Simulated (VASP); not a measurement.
# HgTe (P3_221) in VASP: single point with PBEsol+D4

Aim: the single point of HgTe with PBEsol+D4.

Program: VASP 6.6.1. These are calculated values, not measurements. Logs are shortened: lines on timing, memory, paths and dates and some standing lists are left out, and cuts for length are marked.

## Step 1: The cell of the first run

It takes space group P3_221 (No. 154, trigonal). Conventional cell: a = 4.663 Å, b = 4.663 Å, c = 10.408 Å, α = 90.00°, β = 90.00°, γ = 120.00°. Hg (site symmetry 2) has 4 Te at 2.72 to 3.34 Å within 3.6 Å. Te (site symmetry 2) has 4 Hg at 2.72 to 3.34 Å within 3.6 Å.

## Step 2: Single point, PBEsol+D4

The input, INCAR:

```
ALGO = Normal
EDIFF = 1E-6
ENCUT = 500
GGA = PS
GGA_COMPAT = F
ISIF = 2
ISMEAR = 0
IVDW = 13
LASPH = T
LCHARG = T
LELF = T
LREAL = F
LVHAR = T
LWAVE = F
NBANDS = 36
NELM = 120
PREC = Accurate
SIGMA = 0.01
```

The input, KPOINTS:

```
k-points
0
Gamma
  6 6 2
```

The input, POSCAR:

```
HgTe
1.0
    4.6629260000      0.0000000000      0.0000000000
   -2.3314630000      4.0382123720      0.0000000000
    0.0000000000      0.0000000000     10.4080030000
Hg Te
3 3
Direct
    0.6883190000      0.6883190000      0.0000000000
    0.3116810000      0.0000000000      0.6666670000
    0.0000000000      0.3116810000      0.3333330000
    0.5137170000      0.5137170000      0.5000000000
    0.4862830000      0.0000000000      0.1666670000
    1.0000000000      0.4862830000      0.8333330000
```

Potentials or basis: VASP PAW PBE potentials, release 64 (Hg, Te).

Command:

```bash
$ cat potpaw_PBE.64/Hg/POTCAR potpaw_PBE.64/Te/POTCAR > POTCAR
$ mpirun -np 1 vasp_std > vasp.out
```

OUTCAR:

```text
EDIFF = 1E-6
   ENCUT = 500
   GGA = PS
   ISIF = 2
   ISMEAR = 0
   IVDW = 13
   LASPH = T
   LREAL = F
   NELM = 120
   PREC = Accurate

 ion  position               nearest neighbor table
   1  0.688  0.688  0.000-   6 2.72   5 2.72   6 3.34   5 3.34   5 3.68   6 3.68
   2  0.312  0.000  0.667-   6 2.72   4 2.72   6 3.34   4 3.34   6 3.68   4 3.68
   3  0.000  0.312  0.333-   5 2.72   4 2.72   5 3.34   4 3.34   5 3.68   4 3.68
   4  0.514  0.514  0.500-   3 2.72   2 2.72   3 3.34   2 3.34   2 3.68   3 3.68
   5  0.486  0.000  0.167-   3 2.72   1 2.72   3 3.34   1 3.34   3 3.68   1 3.68
   6  0.000  0.486  0.833-   2 2.72   1 2.72   2 3.34   1 3.34   2 3.68   1 3.68

  LATTYP: Found a hexagonal cell.
 ALAT       =     4.6629260000
 C/A-ratio  =     2.2320755251

  Lattice vectors:

 A1 = (   4.6629260000,   0.0000000000,   0.0000000000)
 A2 = (  -2.3314630000,   4.0382123720,   0.0000000000)
 A3 = (   0.0000000000,   0.0000000000,  10.4080030000)

Analysis of symmetry for initial positions (statically):
=====================================================================
 Subroutine PRICEL returns:
 Original cell was already a primitive cell.

 Routine SETGRP: Setting up the symmetry group for a
 hexagonal supercell.

 Subroutine GETGRP returns: Found  6 space group operations
 (whereof  2 operations were pure point group operations)
 out of a pool of 24 trial point group operations.

The static configuration has the point symmetry C_2 .
 The point group associated with its full space group is D_3 .

Analysis of symmetry for dynamics (positions and initial velocities):
=====================================================================
 Subroutine PRICEL returns:
 Original cell was already a primitive cell.

 Routine SETGRP: Setting up the symmetry group for a
 hexagonal supercell.

 Subroutine GETGRP returns: Found  6 space group operations
 (whereof  2 operations were pure point group operations)
 out of a pool of 24 trial point group operations.

The dynamic configuration has the point symmetry C_2 .
 The point group associated with its full space group is D_3 .

 Subroutine INISYM returns: Found  6 space group operations
 (whereof  2 operations are pure point group operations),
[... 91 lines left out ...]
   ENCUT  =  500.0 eV  36.75 Ry    6.06 a.u.   8.50  8.50 18.98*2*pi/ulx,y,z
   NELM   =    120;   NELMIN=  2; NELMDL= -5     # of ELM steps
   EDIFF  = 0.1E-05   stopping-criterion for ELM
   LREAL  =      F    real-space projection
   EDIFFG = 0.1E-04   stopping-criterion for IOM
   NSW    =      0    number of steps for IOM
   IBRION =     -1    ionic relax: 0-MD 1-quasi-New 2-CG
   NFREE  =      0    steps in history (QN), initial steepest desc. (CG)
   ISIF   =      2    stress and relaxation
   ISYM   =      2    0-nonsym 1-usesym 2-fastsym
   POTIM  = 0.5000    time-step for ionic-motion
   TEBEG  =    0.0;   TEEND  =   0.0 temperature during run
   PSTRESS=    0.0 pullay stress
   NELECT =      54.0000    total number of electrons
   NUPDOWN=      -1.0000    fix difference up-down
   EMIN   =  10.00;   EMAX   =-10.00  energy-range for DOS
   EFERMI =   0.00;   METHOD = LEGACY
   ISMEAR =     0;   SIGMA  =   0.01  broadening in eV -4-tet -1-fermi 0-gaus
   EFERMI_NEDOS =   21; number of points for ismear=-14 and -15
   IALGO  =     38    algorithm
   IMIX   =      4    mixing-type and parameters
     AMIX     =   0.40;   BMIX     =  1.00
     AMIX_MAG =   1.60;   BMIX_MAG =  1.00
  volume/ion in A,a.u.               =      32.66       220.42
  Fermi-wavevector in a.u.,A,eV,Ry     =   1.065290  2.013106 15.440464  1.134842
  Thomas-Fermi vector in A             =   2.200836
   LORBIT       =      0    0 simple, 1 ext, 2 COOP (PROOUT), +10 PAW based schemes
   GGA     = PS    functional components
   LHFCALC =     F    Hartree Fock is set to
   AEXX    =    0.0000 exact exchange contribution
   IVDW    =    13    specifies the selected vdW correction
   LEPSILON=     F    determine dielectric tensor
   LRPA    =     F    only Hartree local field effects (RPA)
 non-spin polarized calculation
 Gauss-broadening in eV      SIGMA  =   0.01
  energy-cutoff  :      500.00
  volume of cell :      195.98
 maximum number of plane-waves:      5018
 NGX is ok and might be reduce to    36
   NGX = 17   NGY = 17   NGZ = 37

 number of electron      54.0000001 magnetization

 Free energy of the ion-electron system (eV)
  ---------------------------------------------------
  ext. energy  EPLUGINS =         0.00000000
  ---------------------------------------------------
  free energy    TOTEN  =       -12.75336813 eV

  energy without entropy =      -12.75336813  energy(sigma->0) =      -12.75336813

 E-fermi :   3.1709     XC(G=0):  -9.2780

 val. band max:        3.0767872404   @ k =   0.0000   0.0000   0.5000
 cond. band min:       3.7109994140   @ k =   0.0000   0.0000   0.0000
 fundamental gap:      0.6342121736
 Fermi energy:         3.1709368331

 k-point     1 :       0.0000    0.0000    0.0000
  band No.  band energies     occupation
      1      -8.8220      2.00000
      2      -7.9672      2.00000
      3      -7.9672      2.00000
      4      -4.1903      2.00000
      5      -4.1903      2.00000
      6      -3.9235      2.00000
[... 535 lines left out ...]
     35       8.9241      0.00000
     36       8.9241      0.00000

------------------------ aborting loop because EDIFF is reached ----------------------------------------

  DFT-D4 for vdW energy calculation

  Edisp (eV):   -1.40579

  FORCE on cell =-STRESS in cart. coord.  units (eV):
  Direction    XX          YY          ZZ          XY          YZ          ZX
  --------------------------------------------------------------------------------------
  -------------------------------------------------------------------------------------
  Total      -3.10267    -3.10267    -3.35745     0.00000     0.00000     0.00000
  in kB     -25.36477   -25.36477   -27.44765     0.00000     0.00000     0.00000
  external pressure =      -26.06 kB  Pullay stress =        0.00 kB

 VOLUME and BASIS-vectors are now :
 -----------------------------------------------------------------------------
  energy-cutoff  :      500.00
  volume of cell :      195.98
      direct lattice vectors                 reciprocal lattice vectors
     4.662926000  0.000000000  0.000000000     0.214457617  0.123817163  0.000000000
    -2.331463000  4.038212372  0.000000000     0.000000000  0.247634326  0.000000000
     0.000000000  0.000000000 10.408003000     0.000000000  0.000000000  0.096079911

 POSITION                                       TOTAL-FORCE (eV/Angst)
 -----------------------------------------------------------------------------------
      1.60479      2.77958      0.00000        -0.018637     -0.032281     -0.000000
      1.45335      0.00000      6.93867         0.037274     -0.000000      0.000000
     -0.72667      1.25863      3.46933        -0.018637      0.032281     -0.000000
      1.19771      2.07450      5.20400         0.006489      0.011239     -0.000000
      2.26750      0.00000      1.73467        -0.012978      0.000000     -0.000000
     -1.13375      1.96371      8.67333         0.006489     -0.011239      0.000000
 -----------------------------------------------------------------------------------
    total drift:                               -0.001293      0.001886     -0.000021

  FREE ENERGIE OF THE ION-ELECTRON SYSTEM (eV)
  ---------------------------------------------------
  free  energy   TOTEN  =       -14.1591592700 eV

  energy  without entropy=      -14.1591592700  energy(sigma->0) =      -14.15915927
```

It took 60 s on 1 thread of Intel Xeon Platinum 8375C at 2.90GHz (Ice Lake), shared host; peak memory 0.34 GiB.

Results:

- Free energy: -14.1592 eV
- Pressure: -2.6 GPa
- Largest force: 0.037 eV/Å
- Band gap on the k mesh: 0.63 eV, indirect (least direct gap 0.81 eV)
- Dispersion energy per atom: -0.234 eV

Forces in eV/Å, atoms in the order of the input:
```
Hg  -0.019 -0.032  0.000
Hg   0.037  0.000  0.000
Hg  -0.019  0.032  0.000
Te   0.006  0.011  0.000
Te  -0.013  0.000  0.000
Te   0.006 -0.011  0.000
```

Stress tensor (GPa, compression positive):
```
-2.54  0.00  0.00
 0.00 -2.54  0.00
 0.00  0.00 -2.74
```

Caveat: the PAW data sets were made with another functional, which shifts forces and pressure a little; spin-orbit coupling is left out, which moves the levels of the heavy elements. A k mesh can miss the band edges.
